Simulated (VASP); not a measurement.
# Ga26As27Pb (a cell with a defect) in VASP: electric field gradients with PBE

Aim: the electric field gradients of Ga26As27Pb (a cell with a defect) with PBE.

Program: VASP 6.6.1. These are calculated values, not measurements. Logs are shortened: lines on timing, memory, paths and dates and some standing lists are left out, and cuts for length are marked.

## 1. The cell of the first run

The cell holds a defect, 54 atoms: a = 11.993 Å, b = 11.993 Å, c = 11.993 Å, α = 60.00°, β = 60.00°, γ = 60.00°.

## 2. Electric field gradients, PBE

Contents of INCAR:

```
SYSTEM = Ga26As27Pb
ALGO = Normal
EDIFF = 1E-8
ENCUT = 520
GGA = PE
ISIF = 2
ISMEAR = -1
LASPH = .True.
LCHARG = .False.
LEFG = .True.
LREAL = Auto
LUSENCCL = .False.
LWAVE = .False.
NBANDS = 276
NELECT = 488.0
NELM = 60
PREC = Accurate
SIGMA = 0.01
```

Contents of KPOINTS:

```
k-points
0
Gamma
  2 2 2
  0 0 0
```

Contents of POSCAR:

```
Ga26As27Pb
1.0
    0.0000000000      8.4805500000      8.4805500000
    8.4805500000      0.0000000000      8.4805500000
    8.4805500000      8.4805500000      0.0000000000
Pb Ga As
1 26 27
Direct
    0.0000000000      0.0000000000      0.0000000000
    0.0000000000      0.0000000000      0.3333333333
    0.0000000000      0.0000000000      0.6666666667
    0.0000000000      0.3333333333      0.0000000000
    0.0000000000      0.3333333333      0.3333333333
    0.0000000000      0.3333333333      0.6666666667
    0.0000000000      0.6666666667      0.0000000000
    0.0000000000      0.6666666667      0.3333333333
    0.0000000000      0.6666666667      0.6666666667
    0.3333333333      0.0000000000      0.0000000000
    0.3333333333      0.0000000000      0.3333333333
    0.3333333333      0.0000000000      0.6666666667
    0.3333333333      0.3333333333      0.0000000000
    0.3333333333      0.3333333333      0.3333333333
    0.3333333333      0.3333333333      0.6666666667
    0.3333333333      0.6666666667      0.0000000000
    0.3333333333      0.6666666667      0.3333333333
    0.3333333333      0.6666666667      0.6666666667
    0.6666666667      0.0000000000      0.0000000000
    0.6666666667      0.0000000000      0.3333333333
    0.6666666667      0.0000000000      0.6666666667
    0.6666666667      0.3333333333      0.0000000000
    0.6666666667      0.3333333333      0.3333333333
    0.6666666667      0.3333333333      0.6666666667
    0.6666666667      0.6666666667      0.0000000000
    0.6666666667      0.6666666667      0.3333333333
    0.6666666667      0.6666666667      0.6666666667
    0.0833333333      0.0833333333      0.0833333333
    0.0833333333      0.0833333333      0.4166666667
    0.0833333333      0.0833333333      0.7500000000
    0.0833333333      0.4166666667      0.0833333333
    0.0833333333      0.4166666667      0.4166666667
    0.0833333333      0.4166666667      0.7500000000
    0.0833333333      0.7500000000      0.0833333333
    0.0833333333      0.7500000000      0.4166666667
    0.0833333333      0.7500000000      0.7500000000
    0.4166666667      0.0833333333      0.0833333333
    0.4166666667      0.0833333333      0.4166666667
    0.4166666667      0.0833333333      0.7500000000
    0.4166666667      0.4166666667      0.0833333333
    0.4166666667      0.4166666667      0.4166666667
    0.4166666667      0.4166666667      0.7500000000
    0.4166666667      0.7500000000      0.0833333333
    0.4166666667      0.7500000000      0.4166666667
    0.4166666667      0.7500000000      0.7500000000
    0.7500000000      0.0833333333      0.0833333333
    0.7500000000      0.0833333333      0.4166666667
    0.7500000000      0.0833333333      0.7500000000
    0.7500000000      0.4166666667      0.0833333333
    0.7500000000      0.4166666667      0.4166666667
    0.7500000000      0.4166666667      0.7500000000
    0.7500000000      0.7500000000      0.0833333333
    0.7500000000      0.7500000000      0.4166666667
    0.7500000000      0.7500000000      0.7500000000
```

Potentials or basis: VASP PAW PBE potentials, release 64 (Pb_d, Ga_d, As).

Command:

```console
$ cat potpaw_PBE.64/Pb_d/POTCAR potpaw_PBE.64/Ga_d/POTCAR potpaw_PBE.64/As/POTCAR > POTCAR
$ mpirun -np 1 vasp_std > vasp.out
```

OUTCAR:

```text
SYSTEM = Ga26As27Pb
   EDIFF = 1E-8
   ENCUT = 520
   GGA = PE
   ISIF = 2
   ISMEAR = -1
   LASPH = .True.
   LREAL = Auto
   NELECT = 488.0
   NELM = 60
   PREC = Accurate

 ion  position               nearest neighbor table
   1  0.000  0.000  0.000-  28 2.45  30 2.45  34 2.45  46 2.45
   2  0.000  0.000  0.333-  28 2.45  29 2.45  35 2.45  47 2.45
   3  0.000  0.000  0.667-  30 2.45  29 2.45  36 2.45  48 2.45
   4  0.000  0.333  0.000-  28 2.45  31 2.45  33 2.45  49 2.45
   5  0.000  0.333  0.333-  29 2.45  31 2.45  50 2.45  32 2.45
   6  0.000  0.333  0.667-  30 2.45  32 2.45  33 2.45  51 2.45
[... 46 lines left out ...]
  53  0.750  0.750  0.417-   8 2.45  20 2.45  26 2.45  27 2.45
  54  0.750  0.750  0.750-  27 2.45  21 2.45  25 2.45   9 2.45

  LATTYP: Found a face centered cubic cell.
 ALAT       =    16.9611000000

  Lattice vectors:

 A1 = (   0.0000000000,   8.4805500000,   8.4805500000)
 A2 = (   8.4805500000,   0.0000000000,   8.4805500000)
 A3 = (   8.4805500000,   8.4805500000,   0.0000000000)

Analysis of symmetry for initial positions (statically):
=====================================================================
 Subroutine PRICEL returns:
 Original cell was already a primitive cell.

 Routine SETGRP: Setting up the symmetry group for a
 face centered cubic supercell.

 Subroutine GETGRP returns: Found 24 space group operations
 (whereof 24 operations were pure point group operations)
 out of a pool of 48 trial point group operations.

The static configuration has the point symmetry T_d .

Analysis of symmetry for dynamics (positions and initial velocities):
=====================================================================
 Subroutine PRICEL returns:
 Original cell was already a primitive cell.

 Routine SETGRP: Setting up the symmetry group for a
 face centered cubic supercell.

 Subroutine GETGRP returns: Found 24 space group operations
 (whereof 24 operations were pure point group operations)
 out of a pool of 48 trial point group operations.

The dynamic configuration has the point symmetry T_d .

 Subroutine INISYM returns: Found 24 space group operations
 (whereof 24 operations are pure point group operations),
 and found     1 'primitive' translations

----------------------------------------------------------------------------------------

                                     Primitive cell

  volume of cell :    1219.8377

  direct lattice vectors                    reciprocal lattice vectors
     0.000000000  8.480550000  8.480550000    -0.058958440  0.058958440  0.058958440
     8.480550000  0.000000000  8.480550000     0.058958440 -0.058958440  0.058958440
     8.480550000  8.480550000  0.000000000     0.058958440  0.058958440 -0.058958440

  length of vectors
    11.993308826 11.993308826 11.993308826     0.102119014  0.102119014  0.102119014

  position of ions in fractional coordinates (direct lattice)
     0.000000000  0.000000000  0.000000000
     0.000000000  0.000000000  0.333333333
     0.000000000  0.000000000  0.666666667
     0.000000000  0.333333333  0.000000000
     0.000000000  0.333333333  0.333333333
     0.000000000  0.333333333  0.666666667
[... 46 lines left out ...]
     0.750000000  0.750000000  0.416666667
     0.750000000  0.750000000  0.750000000

  ion indices of the primitive-cell ions
   primitive index   ion index
                 1           1
                 2           2
                 3           3
                 4           4
                 5           5
                 6           6
[... 46 lines left out ...]
                53          53
                54          54

----------------------------------------------------------------------------------------

 KPOINTS: k-points

Automatic generation of k-mesh.
[... 51 lines left out ...]
   ISYM   =      2    0-nonsym 1-usesym 2-fastsym
   POTIM  = 0.5000    time-step for ionic-motion
   TEBEG  =    0.0;   TEEND  =   0.0 temperature during run
   PSTRESS=    0.0 pullay stress
   NELECT =     488.0000    total number of electrons
   NUPDOWN=      -1.0000    fix difference up-down
   EMIN   =  10.00;   EMAX   =-10.00  energy-range for DOS
   EFERMI =   0.00;   METHOD = LEGACY
   ISMEAR =    -1;   SIGMA  =   0.01  broadening in eV -4-tet -1-fermi 0-gaus
   EFERMI_NEDOS =   21; number of points for ismear=-14 and -15
   IALGO  =     38    algorithm
   IMIX   =      4    mixing-type and parameters
     AMIX     =   0.40;   BMIX     =  1.00
     AMIX_MAG =   1.60;   BMIX_MAG =  1.00
  volume/ion in A,a.u.               =      22.59       152.44
  Fermi-wavevector in a.u.,A,eV,Ry     =   1.206278  2.279535 19.797929  1.455107
  Thomas-Fermi vector in A             =   2.341950
   LORBIT       =      0    0 simple, 1 ext, 2 COOP (PROOUT), +10 PAW based schemes
   GGA     = PE    functional components
   LHFCALC =     F    Hartree Fock is set to
   AEXX    =    0.0000 exact exchange contribution
   IVDW    =     0    specifies the selected vdW correction
   LEPSILON=     F    determine dielectric tensor
   LRPA    =     F    only Hartree local field effects (RPA)
 non-spin polarized calculation
  energy-cutoff  :      520.00
  volume of cell :     1219.84
 maximum number of plane-waves:     32916
 NGX is ok and might be reduce to    90

 number of electron     487.9999871 magnetization

 Free energy of the ion-electron system (eV)
  ---------------------------------------------------
  ext. energy  EPLUGINS =         0.00000000
  ---------------------------------------------------
  free energy    TOTEN  =      -214.42794863 eV

  energy without entropy =     -214.42306925  energy(sigma->0) =     -214.42550894

 E-fermi :   5.2088     XC(G=0):  -9.6369

 val. band max:        5.2019107637   @ k =   0.0000   0.0000   0.0000
 cond. band min:       5.2624520891   @ k =   0.0000   0.0000   0.0000
 fundamental gap:      0.0605413254
 Fermi energy:         5.2087580642

 k-point     1 :       0.0000    0.0000    0.0000
  band No.  band energies     occupation
      1     -13.5332      2.00000
      2     -13.5332      2.00000
      3     -13.5332      2.00000
      4     -13.2924      2.00000
      5     -13.2924      2.00000
      6     -10.8235      2.00000
[... 766 lines left out ...]
    255       6.5395      0.00000
    256       6.5990      0.00000
 [bands above 256 left out]

------------------------ aborting loop because EDIFF is reached ----------------------------------------

  FORCE on cell =-STRESS in cart. coord.  units (eV):
  Direction    XX          YY          ZZ          XY          YZ          ZX
  --------------------------------------------------------------------------------------
  -------------------------------------------------------------------------------------
  Total       52.8409547     52.8409547     52.8409547      0.0000000      0.0000000      0.0000000
  in kB       69.4031505     69.4031505     69.4031505      0.0000000      0.0000000      0.0000000
  external PRESSURE =      69.4031505 kB  Pullay stress =       0.0000000 kB

 VOLUME and BASIS-vectors are now :
 -----------------------------------------------------------------------------
  energy-cutoff  :      520.00
  volume of cell :     1219.84
      direct lattice vectors                 reciprocal lattice vectors
     0.000000000  8.480550000  8.480550000    -0.058958440  0.058958440  0.058958440
     8.480550000  0.000000000  8.480550000     0.058958440 -0.058958440  0.058958440
     8.480550000  8.480550000  0.000000000     0.058958440  0.058958440 -0.058958440

 POSITION                                       TOTAL-FORCE (eV/Angst)
 -----------------------------------------------------------------------------------
      0.00000      0.00000      0.00000         0.000000      0.000000      0.000000
      2.82685      2.82685      0.00000         0.084031      0.084031     -0.079766
      5.65370      5.65370      0.00000        -0.084031     -0.084031     -0.079766
      2.82685      0.00000      2.82685         0.084031     -0.079766      0.084031
      5.65370      2.82685      2.82685        -0.012302      0.012302      0.012302
      8.48055      5.65370      2.82685         0.079766     -0.084031      0.084031
[... 46 lines left out ...]
      9.89398      9.89398     12.72082        -0.017616     -0.017616      0.028033
     12.72082     12.72082     12.72082         0.000000      0.000000      0.000000
 -----------------------------------------------------------------------------------
    total drift:                                0.000038      0.000038      0.000041

  FREE ENERGIE OF THE ION-ELECTRON SYSTEM (eV)
  ---------------------------------------------------
  free  energy   TOTEN  =      -214.4279486286 eV

  energy  without entropy=     -214.4230692537  energy(sigma->0) =     -214.42550894

 Electric field gradients (V/A^2)
---------------------------------------------------------------------
 ion       V_xx      V_yy      V_zz      V_xy      V_xz      V_yz
---------------------------------------------------------------------
   1       0.000    -0.000     0.000     0.000     0.000     0.000
   2       0.320     0.320    -0.640     4.714    -4.435    -4.435
   3       0.320     0.320    -0.640     4.714     4.429     4.429
   4       0.320    -0.640     0.320    -4.435     4.714    -4.435
   5      -0.000     0.000     0.000     0.433     0.433    -0.439
   6      -0.641     0.320     0.320    -4.435     4.429    -4.721
[... 46 lines left out ...]
  53      -0.977    -0.977     1.955    -1.213    -1.677    -1.677
  54      -0.000    -0.000     0.000     0.000     0.000     0.000
---------------------------------------------------------------------

 Electric field gradients after diagonalization (V/A^2)
 (convention: |V_zz| > |V_xx| > |V_yy|)
----------------------------------------------------------------------
 ion       V_xx      V_yy      V_zz     asymmetry (V_yy - V_xx)/ V_zz
----------------------------------------------------------------------
   1      -0.000    -0.000     0.001       0.000
   2      -4.687    -4.394     9.082       0.032
   3      -4.679    -4.394     9.073       0.031
   4      -4.687    -4.394     9.082       0.032
   5       0.439     0.431    -0.870       0.009
   6      -4.682    -4.400     9.082       0.031
[... 46 lines left out ...]
  53       3.032     0.236    -3.268       0.856
  54      -0.000    -0.000     0.000       0.000
----------------------------------------------------------------------

           NMR quadrupolar parameters

 Cq : quadrupolar parameter    Cq=e*Q*V_zz/h
 eta: asymmetry parameters     (V_yy - V_xx)/ V_zz
 Q  : nuclear electric quadrupole moment in mb (millibarn)
----------------------------------------------------------------------
 ion       Cq(MHz)       eta       Q (mb)
----------------------------------------------------------------------
   1       0.000       0.000       1.000
   2       0.022       0.032       1.000
   3       0.022       0.031       1.000
   4       0.022       0.032       1.000
   5      -0.002       0.009       1.000
   6       0.022       0.031       1.000
[... 46 lines left out ...]
  53      -0.008       0.856       1.000
  54       0.000       0.000       1.000
----------------------------------------------------------------------
```

It took 3.7 min on 1 × NVIDIA H100 80GB with 1 thread of Intel Xeon 8481C, shared host; peak memory 2.2 GiB.

Results:

| Quantity | Value |
| --- | --- |
| Free energy | -214.4279 eV |
| Largest force | 2.835 eV/Å |
| Largest electric field gradient by atom | Pb +0.0; Ga +9.1, -0.9, -1.6, +0.5 (each value once); As +54.3, +12.8, -3.3, -1.2, -0.0 (each value once) V/Å² |

Forces in eV/Å, atoms in the order of the input:
```
Pb   0.000  0.000  0.000
Ga   0.084  0.084 -0.080
Ga  -0.084 -0.084 -0.080
Ga   0.084 -0.080  0.084
Ga  -0.012  0.012  0.012
Ga   0.080 -0.084  0.084
Ga  -0.084 -0.080 -0.084
Ga   0.080  0.084 -0.084
Ga   0.020 -0.020 -0.020
Ga  -0.080  0.084  0.084
Ga   0.012 -0.012  0.012
Ga  -0.084  0.080  0.084
Ga   0.012  0.012 -0.012
Ga  -0.012 -0.012 -0.012
Ga   0.000  0.000 -0.001
Ga  -0.084  0.084  0.080
Ga   0.000 -0.001  0.000
Ga   0.001  0.000  0.000
Ga  -0.080 -0.084 -0.084
Ga   0.084  0.080 -0.084
Ga  -0.020  0.020 -0.020
Ga   0.084 -0.084  0.080
Ga  -0.001  0.000  0.000
Ga   0.000  0.001  0.000
Ga  -0.020 -0.020  0.020
Ga   0.000  0.000  0.001
Ga   0.020  0.020  0.020
As   1.637  1.637  1.637
As   0.000  0.000  0.025
As  -1.637 -1.637  1.637
As   0.000  0.025  0.000
As  -0.025  0.000  0.000
As  -0.018  0.018 -0.028
As  -1.637  1.637 -1.637
As  -0.018 -0.028  0.018
As   0.028  0.018  0.018
As   0.025  0.000  0.000
As   0.000 -0.025  0.000
As   0.018 -0.018 -0.028
As   0.000  0.000 -0.025
As  -0.002 -0.002 -0.002
As   0.002  0.002 -0.002
As   0.018 -0.028 -0.018
As   0.002 -0.002  0.002
As   0.028 -0.018 -0.018
As   1.637 -1.637 -1.637
As  -0.028 -0.018  0.018
As   0.018  0.028  0.018
As  -0.028  0.018 -0.018
As  -0.002  0.002  0.002
As  -0.018  0.028 -0.018
As   0.018  0.018  0.028
As  -0.018 -0.018  0.028
As   0.000  0.000  0.000
```

Electric field gradients, principal values (V/Å²):
```tsv
atom	least	middle	greatest (by size)
1 Pb	0.000	0.000	0.001
2 Ga	-4.394	-4.687	9.082
3 Ga	-4.394	-4.679	9.073
4 Ga	-4.394	-4.687	9.082
5 Ga	0.431	0.439	-0.870
6 Ga	-4.400	-4.682	9.082
7 Ga	-4.394	-4.679	9.073
8 Ga	-4.400	-4.682	9.082
9 Ga	0.804	0.812	-1.617
10 Ga	-4.394	-4.687	9.082
11 Ga	0.431	0.439	-0.870
12 Ga	-4.400	-4.682	9.082
13 Ga	0.431	0.439	-0.870
14 Ga	0.439	0.439	-0.878
15 Ga	-0.103	-0.431	0.534
16 Ga	-4.400	-4.682	9.082
17 Ga	-0.103	-0.431	0.534
18 Ga	-0.103	-0.425	0.528
19 Ga	-4.394	-4.679	9.073
20 Ga	-4.400	-4.682	9.082
21 Ga	0.804	0.812	-1.617
22 Ga	-4.400	-4.682	9.082
23 Ga	-0.103	-0.431	0.534
24 Ga	-0.103	-0.425	0.528
25 Ga	0.804	0.812	-1.617
26 Ga	-0.103	-0.425	0.528
27 Ga	0.812	0.812	-1.625
28 As	-27.152	-27.152	54.304
29 As	-5.348	-7.450	12.798
30 As	-27.151	-27.152	54.303
31 As	-5.348	-7.450	12.798
32 As	-5.348	-7.449	12.797
33 As	0.236	3.032	-3.268
34 As	-27.151	-27.152	54.303
35 As	0.236	3.032	-3.268
36 As	0.236	3.032	-3.268
37 As	-5.348	-7.450	12.798
38 As	-5.348	-7.449	12.797
39 As	0.236	3.032	-3.268
40 As	-5.348	-7.449	12.797
41 As	0.584	0.584	-1.168
42 As	0.584	0.585	-1.169
43 As	0.236	3.032	-3.268
44 As	0.584	0.585	-1.169
45 As	0.236	3.032	-3.268
46 As	-27.151	-27.152	54.303
47 As	0.236	3.032	-3.268
48 As	0.236	3.032	-3.268
49 As	0.236	3.032	-3.268
50 As	0.584	0.585	-1.169
51 As	0.236	3.032	-3.268
52 As	0.236	3.032	-3.268
53 As	0.236	3.032	-3.268
54 As	0.000	0.000	0.000
```

Caveat: the cell carries a net charge on a neutralising background, which shifts energy and pressure; the cell is charged against a uniform background, so pressure and absolute levels hang on convention; without QUAD_EFG the Cq values of the log hold for a quadrupole moment of 1 mb, not for the nuclei; spin-orbit coupling is left out, which moves the levels of the heavy elements.
